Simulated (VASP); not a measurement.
# AgCl (Pm-3m) in VASP: further runs

The runs below take AgCl through single point, with PBE, HSE06.

All numbers are computed with VASP 6.6.1; they aren't measurements. Logs are shortened: lines on timing, memory, paths and dates and some standing lists are left out, and cuts for length are marked.

### Step 1. The cell of the first run

It takes space group Pm-3m (No. 221, cubic). Conventional cell: a = 3.396 Å, b = 3.396 Å, c = 3.396 Å, α = 90.00°, β = 90.00°, γ = 90.00°. Ag (site symmetry m-3m) has 8 Cl at 2.94 Å and 6 Ag at 3.40 Å within 3.9 Å. Cl (site symmetry m-3m) has 8 Ag at 2.94 Å and 6 Cl at 3.40 Å within 3.9 Å.

### Step 2. Single point, PBE, non-collinear spin, zero start, spin-orbit coupling

The input, INCAR:

```
ALGO = Normal
EDIFF = 1E-7
ENCUT = 520
GGA = PE
GGA_COMPAT = False
ISIF = 2
ISMEAR = -1
LASPH = True
LCHARG = False
LMAXMIX = 4
LORBIT = 11
LORBMOM = True
LREAL = False
LSORBIT = True
LWAVE = False
MAGMOM = 0 0 0 0 0 0
NBANDS = 30
NELM = 150
PREC = Accurate
SIGMA = 0.02
```

The input, KPOINTS:

```
k-points
0
Gamma
  8 8 8
```

The input, POSCAR:

```
AgCl
1.0
    3.3955880235      0.0000000000      0.0000000000
    0.0000000000      3.3955880235      0.0000000000
    0.0000000000      0.0000000000      3.3955880235
Ag Cl
1 1
Direct
    0.0000000000      0.0000000000      0.0000000000
    0.5000000000      0.5000000000      0.5000000000
```

Potentials or basis: VASP PAW PBE potentials, release 64 (Ag, Cl).

Run with:

```bash
$ cat potpaw_PBE.64/Ag/POTCAR potpaw_PBE.64/Cl/POTCAR > POTCAR
$ mpirun -np 1 vasp_ncl > vasp.out
```

OUTCAR:

```text
EDIFF = 1E-7
   ENCUT = 520
   GGA = PE
   ISIF = 2
   ISMEAR = -1
   LASPH = True
   LORBIT = 11
   LREAL = False
   LSORBIT = True
   NELM = 150
   PREC = Accurate

 ion  position               nearest neighbor table
   1  0.000  0.000  0.000-   2 2.94   2 2.94   2 2.94   2 2.94   2 2.94   2 2.94   2 2.94   2 2.94

   2  0.500  0.500  0.500-   1 2.94   1 2.94   1 2.94   1 2.94   1 2.94   1 2.94   1 2.94   1 2.94

  LATTYP: Found a simple cubic cell.
 ALAT       =     3.3955880235

  Lattice vectors:

 A1 = (   3.3955880235,   0.0000000000,   0.0000000000)
 A2 = (   0.0000000000,   3.3955880235,   0.0000000000)
 A3 = (   0.0000000000,   0.0000000000,   3.3955880235)

Analysis of symmetry for initial positions (statically):
=====================================================================
 Subroutine PRICEL returns:
 Original cell was already a primitive cell.

 Routine SETGRP: Setting up the symmetry group for a
 simple cubic supercell.

 Subroutine GETGRP returns: Found 48 space group operations
 (whereof 48 operations were pure point group operations)
 out of a pool of 48 trial point group operations.

The static configuration has the point symmetry O_h .

Analysis of symmetry for dynamics (positions and initial velocities):
=====================================================================
 Subroutine PRICEL returns:
 Original cell was already a primitive cell.

 Routine SETGRP: Setting up the symmetry group for a
 simple cubic supercell.

 Subroutine GETGRP returns: Found 48 space group operations
 (whereof 48 operations were pure point group operations)
 out of a pool of 48 trial point group operations.

The dynamic configuration has the point symmetry O_h .

Analysis of structural, dynamic, and magnetic symmetry:
=====================================================================
 Subroutine PRICEL returns:
 Original cell was already a primitive cell.

 Routine SETGRP: Setting up the symmetry group for a
 simple cubic supercell.

 Subroutine GETGRP returns: Found 48 space group operations
 (whereof 48 operations were pure point group operations)
 out of a pool of 48 trial point group operations.

The overall configuration has the point symmetry O_h .

 Subroutine INISYM returns: Found 48 space group operations
 (whereof 48 operations are pure point group operations),
 and found     1 'primitive' translations

----------------------------------------------------------------------------------------

                                     Primitive cell

  volume of cell :      39.1512

  direct lattice vectors                    reciprocal lattice vectors
     3.395588024  0.000000000  0.000000000     0.294499802  0.000000000  0.000000000
     0.000000000  3.395588024  0.000000000     0.000000000  0.294499802  0.000000000
     0.000000000  0.000000000  3.395588024     0.000000000  0.000000000  0.294499802

  length of vectors
     3.395588024  3.395588024  3.395588024     0.294499802  0.294499802  0.294499802

  position of ions in fractional coordinates (direct lattice)
     0.000000000  0.000000000  0.000000000
     0.500000000  0.500000000  0.500000000

  ion indices of the primitive-cell ions
   primitive index   ion index
                 1           1
                 2           2

----------------------------------------------------------------------------------------

 KPOINTS: k-points

Automatic generation of k-mesh.
 Grid dimensions read from file:
 generate k-points for:    8    8    8

 Generating k-lattice:

  Cartesian coordinates                     Fractional coordinates (reciprocal lattice)
     0.036812475  0.000000000  0.000000000     0.125000000  0.000000000  0.000000000
     0.000000000  0.036812475  0.000000000     0.000000000  0.125000000  0.000000000
     0.000000000  0.000000000  0.036812475     0.000000000  0.000000000  0.125000000

  Length of vectors
     0.036812475  0.036812475  0.036812475

  Shift w.r.t. Gamma in fractional coordinates (k-lattice)
     0.000000000  0.000000000  0.000000000

 Subroutine IBZKPT returns following result:
 ===========================================

 Found     35 irreducible k-points:

 Following reciprocal coordinates:
            Coordinates               Weight
  0.000000  0.000000  0.000000      1.000000
  0.125000  0.000000  0.000000      6.000000
  0.250000  0.000000  0.000000      6.000000
  0.375000  0.000000  0.000000      6.000000
  0.500000  0.000000  0.000000      3.000000
  0.125000  0.125000  0.000000     12.000000
[... 16 lines left out ...]
  0.375000  0.375000  0.125000     24.000000
  0.500000  0.375000  0.125000     24.000000
 [... further k-points ...]
   k-points           NKPTS =     35   k-points in BZ     NKDIM =     35   number of bands    NBANDS=     30
   number of dos      NEDOS =    301   number of ions     NIONS =      2
[... 26 lines left out ...]
   PSTRESS=    0.0 pullay stress
   NELECT =      18.0000    total number of electrons
   NUPDOWN=      -1.0000    fix difference up-down
   EMIN   =  10.00;   EMAX   =-10.00  energy-range for DOS
   EFERMI =   0.00;   METHOD = LEGACY
   ISMEAR =    -1;   SIGMA  =   0.02  broadening in eV -4-tet -1-fermi 0-gaus
   EFERMI_NEDOS =   21; number of points for ismear=-14 and -15
   IALGO  =     38    algorithm
   IMIX   =      4    mixing-type and parameters
     AMIX     =   0.40;   BMIX     =  1.00
     AMIX_MAG =   1.60;   BMIX_MAG =  1.00
  volume/ion in A,a.u.               =      19.58       132.10
  Fermi-wavevector in a.u.,A,eV,Ry     =   1.263525  2.387717 21.721656  1.596497
  Thomas-Fermi vector in A             =   2.396878
   LORBIT       =     11    0 simple, 1 ext, 2 COOP (PROOUT), +10 PAW based schemes
   GGA     = PE    functional components
   LHFCALC =     F    Hartree Fock is set to
   AEXX    =    0.0000 exact exchange contribution
   IVDW    =     0    specifies the selected vdW correction
   LEPSILON=     F    determine dielectric tensor
   LRPA    =     F    only Hartree local field effects (RPA)
  energy-cutoff  :      520.00
  volume of cell :       39.15
 maximum number of plane-waves:      2148
 NGX is ok and might be reduce to    28

 number of electron      18.0000002 magnetization      -0.0000000      0.0000000      0.0000000

 number of electron      18.0000002 magnetization       0.0000000     -0.0000000     -0.0000000

 number of electron      18.0000002 magnetization       0.0000000      0.0000000      0.0000000

 number of electron      18.0000002 magnetization      -0.0000000     -0.0000000     -0.0000000

 Free energy of the ion-electron system (eV)
  ---------------------------------------------------
  ext. energy  EPLUGINS =         0.00000000
  ---------------------------------------------------
  free energy    TOTEN  =        -5.13736142 eV

  energy without entropy =       -5.13736140  energy(sigma->0) =       -5.13736141

 E-fermi :   4.6583     XC(G=0): -10.5660

 val. band max:        4.3999419199   @ k =   0.5000   0.0000   0.0000
 cond. band min:       4.8946318746   @ k =   0.0000   0.0000   0.0000
 fundamental gap:      0.4946899547
 Fermi energy:         4.6583195434

 k-point     1 :       0.0000    0.0000    0.0000
  band No.  band energies     occupation
      1     -10.4716      1.00000
      2     -10.4716      1.00000
      3       1.3788      1.00000
      4       1.3788      1.00000
      5       1.3788      1.00000
      6       1.3788      1.00000
[... 781 lines left out ...]
     29      18.6772      0.00000
     30      18.6772      0.00000

 [... further k-points ...]

------------------------ aborting loop because EDIFF is reached ----------------------------------------

  FORCE on cell =-STRESS in cart. coord.  units (eV):
  Direction    XX          YY          ZZ          XY          YZ          ZX
  --------------------------------------------------------------------------------------
  -------------------------------------------------------------------------------------
  Total        0.3485403      0.3485403      0.3485403     -0.0000000     -0.0000000      0.0000000
  in kB       14.2632539     14.2632539     14.2632539     -0.0000000     -0.0000000      0.0000000
  external PRESSURE =      14.2632539 kB  Pullay stress =       0.0000000 kB

 VOLUME and BASIS-vectors are now :
 -----------------------------------------------------------------------------
  energy-cutoff  :      520.00
  volume of cell :       39.15
      direct lattice vectors                 reciprocal lattice vectors
     3.395588024  0.000000000  0.000000000     0.294499802  0.000000000  0.000000000
     0.000000000  3.395588024  0.000000000     0.000000000  0.294499802  0.000000000
     0.000000000  0.000000000  3.395588024     0.000000000  0.000000000  0.294499802

 POSITION                                       TOTAL-FORCE (eV/Angst)
 -----------------------------------------------------------------------------------
      0.00000      0.00000      0.00000         0.000000      0.000000      0.000000
      1.69779      1.69779      1.69779         0.000000      0.000000      0.000000
 -----------------------------------------------------------------------------------
    total drift:                               -0.000000      0.000000      0.000000

  FREE ENERGIE OF THE ION-ELECTRON SYSTEM (eV)
  ---------------------------------------------------
  free  energy   TOTEN  =        -5.1373614187 eV

  energy  without entropy=       -5.1373614032  energy(sigma->0) =       -5.13736141

 orbital moment (x)

 # of ion     p       d       tot
 ----------------------------------------
  1        -0.000   0.000   0.000
  2        -0.000   0.000  -0.000
 ----------------------------------------
           -0.000   0.000  -0.000

 orbital moment (y)

 # of ion     p       d       tot
 ----------------------------------------
  1         0.000   0.000   0.000
  2         0.000   0.000   0.000
 ----------------------------------------
            0.000   0.000   0.000

 orbital moment (z)

 # of ion     p       d       tot
 ----------------------------------------
  1         0.000   0.000   0.000
  2         0.000   0.000   0.000
 ----------------------------------------
            0.000   0.000   0.000

 Spin-Orbit-Coupling matrix elements

 Ion:    1  E_soc:     -0.0377701
 l=   1
     0.0000000    -0.0007370    -0.0007370
    -0.0007370     0.0000000    -0.0007370
    -0.0007370    -0.0007370     0.0000000
 l=   2
     0.0000000    -0.0010368     0.0000000    -0.0010368    -0.0045213
    -0.0010368     0.0000000    -0.0033910    -0.0010368    -0.0011303
     0.0000000    -0.0033910     0.0000000    -0.0033910     0.0000000
    -0.0010368    -0.0010368    -0.0033910     0.0000000    -0.0011303
    -0.0045213    -0.0011303     0.0000000    -0.0011303     0.0000000
 l=   3
     0.0000000     0.0000000     0.0000000     0.0000000     0.0000000     0.0000000     0.0000000
     0.0000000     0.0000000     0.0000000     0.0000000     0.0000000     0.0000000     0.0000000
     0.0000000     0.0000000     0.0000000     0.0000000     0.0000000     0.0000000     0.0000000
     0.0000000     0.0000000     0.0000000     0.0000000     0.0000000     0.0000000     0.0000000
     0.0000000     0.0000000     0.0000000     0.0000000     0.0000000     0.0000000     0.0000000
     0.0000000     0.0000000     0.0000000     0.0000000     0.0000000     0.0000000     0.0000000
     0.0000000     0.0000000     0.0000000     0.0000000     0.0000000     0.0000000     0.0000000

 Ion:    2  E_soc:     -0.0037447
 l=   1
     0.0000000    -0.0006241    -0.0006241
    -0.0006241     0.0000000    -0.0006241
    -0.0006241    -0.0006241     0.0000000
 l=   2
     0.0000000     0.0000000     0.0000000     0.0000000     0.0000000
     0.0000000     0.0000000     0.0000000     0.0000000     0.0000000
     0.0000000     0.0000000     0.0000000     0.0000000     0.0000000
     0.0000000     0.0000000     0.0000000     0.0000000     0.0000000
     0.0000000     0.0000000     0.0000000     0.0000000     0.0000000
 l=   3
     0.0000000     0.0000000     0.0000000     0.0000000     0.0000000     0.0000000     0.0000000
     0.0000000     0.0000000     0.0000000     0.0000000     0.0000000     0.0000000     0.0000000
     0.0000000     0.0000000     0.0000000     0.0000000     0.0000000     0.0000000     0.0000000
     0.0000000     0.0000000     0.0000000     0.0000000     0.0000000     0.0000000     0.0000000
     0.0000000     0.0000000     0.0000000     0.0000000     0.0000000     0.0000000     0.0000000
     0.0000000     0.0000000     0.0000000     0.0000000     0.0000000     0.0000000     0.0000000
     0.0000000     0.0000000     0.0000000     0.0000000     0.0000000     0.0000000     0.0000000

 total charge

# of ion       s       p       d       tot
------------------------------------------
    1        0.174   0.126   9.354   9.654
    2        1.611   3.470   0.000   5.081
--------------------------------------------------
tot          1.786   3.595   9.354  14.735

 magnetization (x)

# of ion       s       p       d       tot
------------------------------------------
    1        0.000   0.000   0.000   0.000
    2        0.000   0.000   0.000   0.000
--------------------------------------------------
tot          0.000   0.000   0.000   0.000

 magnetization (y)

# of ion       s       p       d       tot
------------------------------------------
    1       -0.000  -0.000  -0.000  -0.000
    2        0.000   0.000   0.000   0.000
--------------------------------------------------
tot         -0.000   0.000  -0.000  -0.000

 magnetization (z)

# of ion       s       p       d       tot
------------------------------------------
    1       -0.000   0.000  -0.000  -0.000
    2       -0.000   0.000   0.000   0.000
--------------------------------------------------
tot         -0.000   0.000  -0.000   0.000
```

Run time: 61 s. Hardware: 1 thread of AMD EPYC 9755, shared host; peak memory 0.24 GiB.

Results:

| Quantity | Value |
| --- | --- |
| Free energy | -5.1374 eV |
| Pressure | 1.4 GPa |
| Net moment | 0.00 μB per cell |
| Valence electrons inside the program's atomic spheres | Ag 9.65; Cl 5.08 |

Moments on the atoms (μB; x, y, z):
```
Ag  0.00 0.00 0.00
Cl  0.00 0.00 0.00
```

Caveat: the structure was generated, so it needn't be the stable form of AgCl.

### Step 3. Single point, HSE06

This run uses another cell than the first one, of 20.16 Å³/atom.

The input, POSCAR:

```
AgCl
1.0
    3.4291014582      0.0000000000      0.0000000000
    0.0000000000      3.4291014582      0.0000000000
    0.0000000000      0.0000000000      3.4291014582
Ag Cl
1 1
Direct
    0.0000000000      0.0000000000      0.0000000000
    0.5000000000      0.5000000000      0.5000000000
```

The input, INCAR.step1:

```
  ALGO = Normal
  EDIFF = 1E-5
  ENCUT = 520
  GGA = PE
  ISIF = 2
  ISMEAR = -1
  LASPH = T
  LCHARG = F
  LREAL = F
  LWAVE = T
  NBANDS = 16
  NELM = 100
  PREC = Accurate
  SIGMA = 0.02
```

The input, INCAR.step2:

```
  ALGO = Normal
  EDIFF = 1E-7
  ENCUT = 520
  GGA = PE
  HFSCREEN = 0.2079
  ISIF = 2
  ISMEAR = -1
  ISTART = 1
  LASPH = T
  LCHARG = F
  LHFCALC = T
  LREAL = F
  LWAVE = F
  NBANDS = 16
  NELM = 100
  PREC = Accurate
  PRECFOCK = Normal
  SIGMA = 0.02
```

The input, KPOINTS:

```
k-points
0
Gamma
  4 4 4
```

Potentials or basis: VASP PAW PBE potentials, release 64 (Ag, Cl).

Run with:

```bash
$ cat potpaw_PBE.64/Ag/POTCAR potpaw_PBE.64/Cl/POTCAR > POTCAR
$ cp INCAR.step1 INCAR
$ mpirun -np 1 vasp_std > vasp.out
$ cp INCAR.step2 INCAR
$ mpirun -np 1 vasp_std > vasp.out
```

Run time: 5.7 min. Hardware: 1 thread of AMD EPYC 9755, shared host; peak memory 0.23 GiB.

The run converged. Its results:

* Free energy: -6.3327 eV
* Pressure: -0.2 GPa
* Band gap on the k mesh: 1.99 eV (least direct gap 3.46 eV)

Levels at points of the mesh, in eV from the valence-band top:
```tsv
k point	band 7	band 8	band 9	band 10	band 11	band 12
(0.00, 0.00, 0.00)	-1.47	-1.47	-1.47	1.99	10.85	10.85
(0.50, 0.00, 0.00)	-1.82	0.00	0.00	6.32	7.29	10.85
(0.50, 0.50, 0.00)	-2.62	-1.97	-0.79	4.24	10.66	10.66
(0.50, 0.50, 0.50)	-0.32	-0.32	-0.32	6.14	6.14	6.14
```

Caveat: the k points lie up to 0.46 Å⁻¹ apart; the structure was generated, so it needn't be the stable form of AgCl; the PAW data sets were made with another functional, which shifts forces and pressure a little. A k mesh can miss the band edges.
